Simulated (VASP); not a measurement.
# SiGe (P6_3mc) in VASP: vibrations by perturbation theory with PBEsol

Aim: the vibrations by perturbation theory of SiGe with PBEsol.

All numbers are computed with VASP 6.6.1; they aren't measurements. Logs are shortened: lines on timing, memory, paths and dates and some standing lists are left out, and cuts for length are marked.

### 1 The cell of the first run

Symmetry: P6_3mc, No. 186, hexagonal system. Conventional cell: a = 3.664 Å, b = 3.664 Å, c = 6.085 Å, α = 90.00°, β = 90.00°, γ = 120.00°. Si (site symmetry 3m) has 4 Ge at 2.25 to 2.26 Å within 3.0 Å. Ge (site symmetry 3m) has 4 Si at 2.25 to 2.26 Å within 3.0 Å.

### 2 Vibrations by perturbation theory, PBEsol

Contents of INCAR:

```
SYSTEM = SiGe
ALGO = Fast
EDIFF = 1E-8
ENCUT = 520
GGA = PS
IBRION = 8
ISIF = 2
ISMEAR = 0
LASPH = .TRUE.
LCHARG = .FALSE.
LREAL = .FALSE.
LWAVE = .FALSE.
NELM = 80
NSW = 1
PREC = Accurate
SIGMA = 0.01
```

Contents of KPOINTS:

```
k-points
0
G
  12 12 8
  0 0 0
```

Contents of POSCAR:

```
SiGe
1.0
    3.6641235897      0.0000000000      0.0000000000
   -1.8320617949      3.1732241113      0.0000000000
    0.0000000000      0.0000000000      6.0852322218
Si Ge
2 2
Direct
    0.6666666667      0.3333333333      0.8735757989
    0.3333333333      0.6666666667      0.3735757989
    0.6666666667      0.3333333333      0.5014232011
    0.3333333333      0.6666666667      0.0014232011
```

Potentials or basis: VASP PAW PBE potentials, release 64 (Si, Ge_d).

Started as:

```bash
$ cat potpaw_PBE.64/Si/POTCAR potpaw_PBE.64/Ge_d/POTCAR > POTCAR
$ mpirun -np 1 vasp_std > vasp.out
```

OUTCAR:

```text
SYSTEM = SiGe
   EDIFF = 1E-8
   ENCUT = 520
   GGA = PS
   IBRION = 8
   ISIF = 2
   ISMEAR = 0
   LASPH = .TRUE.
   LREAL = .FALSE.
   NELM = 80
   NSW = 1
   PREC = Accurate

 ion  position               nearest neighbor table
   1  0.667  0.333  0.874-   4 2.25   4 2.25   4 2.25   3 2.26
   2  0.333  0.667  0.374-   3 2.25   3 2.25   3 2.25   4 2.26
   3  0.667  0.333  0.501-   2 2.25   2 2.25   2 2.25   1 2.26
   4  0.333  0.667  0.001-   1 2.25   1 2.25   1 2.25   2 2.26

  LATTYP: Found a hexagonal cell.
 ALAT       =     3.6641235897
 C/A-ratio  =     1.6607606356

  Lattice vectors:

 A1 = (   3.6641235897,   0.0000000000,   0.0000000000)
 A2 = (  -1.8320617949,   3.1732241113,   0.0000000000)
 A3 = (   0.0000000000,   0.0000000000,   6.0852322218)

Analysis of symmetry for initial positions (statically):
=====================================================================
 Subroutine PRICEL returns:
 Original cell was already a primitive cell.

 Routine SETGRP: Setting up the symmetry group for a
 hexagonal supercell.

 Subroutine GETGRP returns: Found 12 space group operations
 (whereof  6 operations were pure point group operations)
 out of a pool of 24 trial point group operations.

The static configuration has the point symmetry C_3v.
 The point group associated with its full space group is C_6v.

Analysis of symmetry for dynamics (positions and initial velocities):
=====================================================================
 Subroutine PRICEL returns:
 Original cell was already a primitive cell.

 Routine SETGRP: Setting up the symmetry group for a
 hexagonal supercell.

 Subroutine GETGRP returns: Found 12 space group operations
 (whereof  6 operations were pure point group operations)
 out of a pool of 24 trial point group operations.

The dynamic configuration has the point symmetry C_3v.
 The point group associated with its full space group is C_6v.

 Subroutine INISYM returns: Found 12 space group operations
 (whereof  6 operations are pure point group operations),
 and found     1 'primitive' translations

----------------------------------------------------------------------------------------

                                     Primitive cell

  volume of cell :      70.7535

  direct lattice vectors                    reciprocal lattice vectors
     3.664123590  0.000000000  0.000000000     0.272916558  0.157568449  0.000000000
    -1.832061795  3.173224111  0.000000000     0.000000000  0.315136897  0.000000000
     0.000000000  0.000000000  6.085232222     0.000000000  0.000000000  0.164332266

  length of vectors
     3.664123590  3.664123590  6.085232222     0.315136897  0.315136897  0.164332266

  position of ions in fractional coordinates (direct lattice)
     0.666666667  0.333333333  0.873575799
     0.333333333  0.666666667  0.373575799
     0.666666667  0.333333333  0.501423201
     0.333333333  0.666666667  0.001423201

  ion indices of the primitive-cell ions
   primitive index   ion index
                 1           1
                 2           2
[... 122 lines left out ...]
  free energy    TOTEN  =       -20.43472675 eV

  energy without entropy =      -20.43471101  energy(sigma->0) =      -20.43471888

 E-fermi :   7.6484     XC(G=0): -10.6947

 val. band max:        7.6458702171   @ k =   0.5000   0.0000   0.0000
 cond. band min:       7.6610608007   @ k =   0.0000   0.0000   0.0000
 fundamental gap:      0.0151905836
 Fermi energy:         7.6484409395

 k-point     1 :       0.0000    0.0000    0.0000
  band No.  band energies     occupation
      1     -17.1886      2.00000
      2     -17.1884      2.00000
      3     -17.1825      2.00000
      4     -17.1825      2.00000
      5     -17.1772      2.00000
      6     -17.1771      2.00000
[... 589 lines left out ...]
     21      10.3703      0.00000
     22      11.1510      0.00000

 [... further k-points ...]

------------------------ aborting loop because EDIFF is reached ----------------------------------------

  FORCE on cell =-STRESS in cart. coord.  units (eV):
  Direction    XX          YY          ZZ          XY          YZ          ZX
  --------------------------------------------------------------------------------------
  -------------------------------------------------------------------------------------
  Total        9.7106317      9.7106317      9.7037297     -0.0000000      0.0000000      0.0000000
  in kB      219.8923131    219.8923131    219.7360224     -0.0000000      0.0000000      0.0000000
  external PRESSURE =     219.8402162 kB  Pullay stress =       0.0000000 kB

 VOLUME and BASIS-vectors are now :
 -----------------------------------------------------------------------------
  energy-cutoff  :      520.00
  volume of cell :       70.75
      direct lattice vectors                 reciprocal lattice vectors
     3.664123590  0.000000000  0.000000000     0.272916558  0.157568449  0.000000000
    -1.832061795  3.173224111  0.000000000     0.000000000  0.315136897  0.000000000
     0.000000000  0.000000000  6.085232222     0.000000000  0.000000000  0.164332266

 POSITION                                       TOTAL-FORCE (eV/Angst)
 -----------------------------------------------------------------------------------
      1.83206      1.05774      5.31591         0.000000      0.000000      0.000636
     -0.00000      2.11548      2.27330         0.000000      0.000000      0.000636
      1.83206      1.05774      3.05128        -0.000000      0.000000     -0.000636
     -0.00000      2.11548      0.00866        -0.000000     -0.000000     -0.000636
 -----------------------------------------------------------------------------------
    total drift:                                0.000001      0.000001      0.000504

  FREE ENERGIE OF THE ION-ELECTRON SYSTEM (eV)
  ---------------------------------------------------
  free  energy   TOTEN  =       -20.4347267499 eV

  energy  without entropy=      -20.4347110053  energy(sigma->0) =      -20.43471888

[... ionic steps 2 to 9 ...]

--------------------------------------- Ionic step       10  -------------------------------------------

------------------------ aborting loop because EDIFF is reached ----------------------------------------

[... ionic steps 11 to 11 ...]

--------------------------------------- Ionic step       12  -------------------------------------------

 Free energy of the ion-electron system (eV)
  ---------------------------------------------------
  ---------------------------------------------------
  free energy    TOTEN  =        -0.20708121 eV

  energy without entropy =       -0.20708141

------------------------ aborting loop because EDIFF is reached ----------------------------------------

 INTERNAL STRAIN TENSOR  FOR ION    3  DIRECTION 3   (eV/Angst):
 -----------------------------------------------------------------------------
   -10.51561  0.00000  0.00000
     0.00000-10.51561 -0.00000
     0.00000  0.00000 18.76410

 INTERNAL STRAIN TENSOR FOR ION    4 for displacements in x,y,z  (eV/Angst):
          X           Y           Z          XY          YZ          ZX
  --------------------------------------------------------------------------------
  x     0.00000    -0.00000     0.00000   -15.41415     0.00000   -11.37428
  y   -15.41415    15.41415     0.00000    -0.00000   -10.78372     0.00000
  z   -10.51561   -10.51561    18.76410     0.00000     0.00000     0.00000

 SECOND DERIVATIVES (NOT SYMMETRIZED)
 ------------------------------------
               1X          1Y          1Z          2X          2Y          2Z          3X          3Y          3Z          4X          4Y          4Z
  1X   -16.990529    0.000000   -0.000000   -0.203016    0.000000    0.000000    0.264896   -0.000000    0.000000   16.928649   -0.000000    0.000000
  1Y     0.000000  -16.990529    0.000000    0.000000   -0.203016    0.000000   -0.000000    0.264896    0.000000   -0.000000   16.928649    0.000000
  1Z     0.000000    0.000000  -19.970129    0.000000    0.000000    2.466958    0.000000    0.000000   11.947753    0.000000   -0.000000    5.555419
  2X    -0.203016    0.000000    0.000000  -16.990529    0.000000    0.000000   16.928649   -0.000000   -0.000000    0.264896   -0.000000    0.000000
  2Y     0.000000   -0.203016    0.000000    0.000000  -16.990529    0.000000   -0.000000   16.928649    0.000000   -0.000000    0.264896    0.000000
  2Z    -0.000000   -0.000000    2.466958   -0.000000   -0.000000  -19.970129    0.000000    0.000000    5.555419   -0.000000   -0.000000   11.947753
  3X     0.249226   -0.000000   -0.000000   16.936978   -0.000000   -0.000000  -16.783639    0.000000   -0.000000   -0.402565    0.000000    0.000000
  3Y    -0.000000    0.249226   -0.000000   -0.000000   16.936978    0.000000    0.000000  -16.783639   -0.000000    0.000000   -0.402565   -0.000000
  3Z    -0.000000   -0.000000   11.927821   -0.000000   -0.000000    5.555001    0.000000    0.000000  -19.432764    0.000000    0.000000    1.949942
  4X    16.936978   -0.000000    0.000000    0.249226   -0.000000    0.000000   -0.402565    0.000000   -0.000000  -16.783639    0.000000    0.000000
  4Y    -0.000000   16.936978   -0.000000   -0.000000    0.249226    0.000000    0.000000   -0.402565    0.000000    0.000000  -16.783639    0.000000
  4Z     0.000000    0.000000    5.555001    0.000000    0.000000   11.927821   -0.000000    0.000000    1.949942   -0.000000   -0.000000  -19.432764

 Eigenvectors and eigenvalues of the dynamical matrix
 ----------------------------------------------------

   1 f  =   14.531392 THz    91.303426 2PiTHz  484.715049 cm-1    60.096980 meV
             X         Y         Z           dx          dy          dz
      1.832062  1.057741  5.315912    -0.000000    0.000000    0.600551
     -0.000000  2.115483  2.273295    -0.000000    0.000000    0.600551
      1.832062  1.057741  3.051277     0.000000   -0.000000   -0.373281
     -0.000000  2.115483  0.008661     0.000000   -0.000000   -0.373281
[... 71 lines left out ...]
  12 f/i=    0.669182 THz     4.204597 2PiTHz   22.321524 cm-1     2.767515 meV
             X         Y         Z           dx          dy          dz
      1.832062  1.057741  5.315912    -0.223898    0.295593    0.000000
     -0.000000  2.115483  2.273295     0.223898   -0.295593    0.000000
      1.832062  1.057741  3.051277     0.363530   -0.479938    0.000000
     -0.000000  2.115483  0.008661    -0.363530    0.479938    0.000000

--------------------------------------------------------------------------------------------------------

 ELASTIC MODULI CONTR FROM IONIC RELAXATION (kBar)
 Direction    XX          YY          ZZ          XY          YZ          ZX
 --------------------------------------------------------------------------------
 XX        -936.7490    362.3581    512.8531      0.0000     -0.0000     -0.0000
 YY         362.3581   -936.7490    512.8531      0.0000      0.0000      0.0000
 ZZ         512.8531    512.8531   -915.8163     -0.0000      0.0000      0.0000
 XY           0.0000      0.0000     -0.0000   -649.5535     -0.0000      0.0000
 YZ          -0.0000      0.0000      0.0000     -0.0000   -308.5167      0.0000
 ZX          -0.0000      0.0000      0.0000      0.0000      0.0000   -339.5880
 --------------------------------------------------------------------------------
```

Wall time 1.7 h (1 thread of AMD EPYC 9755, shared host); peak memory 1.6 GiB.

What came out:

```yaml
Highest_phonon_frequency_at_Γ: 485 cm⁻¹
Most_unstable_mode: 22i cm⁻¹
```

Phonon frequencies in cm⁻¹ (negative: imaginary):
| q point | frequencies |
| --- | --- |
| (0.000, 0.000, 0.000) | -22 -22 0 0 0 265 474 474 477 480 480 485 |

Caveat: the cell stands under pressure or tension, which shifts response properties; some modes are imaginary; the PAW data sets were made with another functional, which shifts forces and pressure a little.
